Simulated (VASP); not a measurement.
Here is a VASP 6.6.1 calculation.

File INCAR:

```
  PREC = Accurate
  ENCUT = 520
  EDIFF = 1E-6
  ISMEAR = -1
  SIGMA = 0.01
  LREAL = False
  LASPH = True
  NELM = 120
  ALGO = Normal
  ISIF = 2
  LWAVE = False
  LCHARG = True
  GGA = PS
  LELF = True
  LVHAR = True
  NBANDS = 135
  GGA_COMPAT = False
```

KPOINTS

```
Automatic mesh
0
Gamma
  1 1 1
```

Contents of POSCAR:

```
In12Se12O
1.0
   -3.9736966600      6.8826445000      0.0000000000
  -11.9210899700      0.0000000000      0.0000000000
   -1.9868483300      1.1471074200      8.1298164600
In Se O
12 12 1
Direct
    0.4338004429      0.3023742344      0.3476219929
    0.5229035868      0.3102628834      0.0020333792
    0.4386468688      0.6135099789      0.3128002966
    0.5220330426      0.6385742357     -0.0200276354
    0.4672030683      0.9695827135      0.3522367343
    0.5319526454      0.9751995151      0.0093104193
    0.9410049154      0.3022747955      0.3507750776
    1.0263707055      0.3091943146      0.0050451323
    0.9409527796      0.6366657190      0.3517861706
    1.0113677927      0.6388716612      0.0117007562
    0.9495300066      0.9790271089      0.3571030188
    1.0206742008      0.9849149077      0.0158069989
    0.2269702384      0.1025822227      0.8455568504
    0.1040529935      0.0678704306      0.5141517057
    0.2149043743      0.4400088942      0.8405163922
    0.0702907788      0.4039536045      0.5171272956
    0.1914967518      0.7805607008      0.8612688902
    0.0938536072      0.7353029995      0.5050451041
    0.7229524192      0.1042033725      0.8429005788
    0.5905891795      0.0718739881      0.5193207031
    0.7266182660      0.4305950971      0.8318181638
    0.5787925349      0.3921438445      0.5066410810
    0.7122023959      0.7727479143      0.8452478643
    0.4657982546      0.7358958748      0.5099166777
    0.6850404280      0.7746988560      0.4771735031
```

Potentials or basis: VASP PAW PBE potentials, release 64 (In_d, Se, O).

The run is started by

```bash
$ cat potpaw_PBE.64/In_d/POTCAR potpaw_PBE.64/Se/POTCAR potpaw_PBE.64/O/POTCAR > POTCAR
$ mpirun -np 1 vasp_gam > vasp.out
```

Q: Predict the largest force.

A: 0.296 eV/Å.

Q: Predict the pressure.

A: 2.0 GPa.

Forces on the atoms (eV/Å):
```
In   0.047 -0.016 -0.003
In   0.001 -0.006  0.025
In   0.094  0.073 -0.079
In   0.023  0.002 -0.033
In   0.022  0.063 -0.008
In   0.006  0.003  0.030
In  -0.008 -0.024 -0.017
In  -0.020 -0.028  0.023
In  -0.050  0.028 -0.030
In  -0.003 -0.039  0.031
In  -0.048  0.032  0.027
In  -0.049 -0.024  0.075
Se  -0.025 -0.015  0.010
Se  -0.064  0.051  0.026
Se  -0.021 -0.016 -0.010
Se  -0.030 -0.054  0.017
Se  -0.050 -0.043  0.045
Se  -0.038  0.090  0.009
Se  -0.002  0.001 -0.011
Se   0.020  0.016  0.056
Se   0.023 -0.010 -0.062
Se   0.076 -0.010  0.047
Se  -0.003 -0.017 -0.044
Se   0.007 -0.295 -0.023
O    0.092  0.238 -0.102
```

Caveat: the k points lie up to 0.83 Å⁻¹ apart, too coarse for converged energies, forces and pressures; the PAW data sets were made with another functional, which shifts forces and pressure a little.

The PBEsol single point behind this (25 atoms in its input) took 4.5 min of wall time on one MPI rank of Intel Xeon 8481C. The host was shared with other jobs.
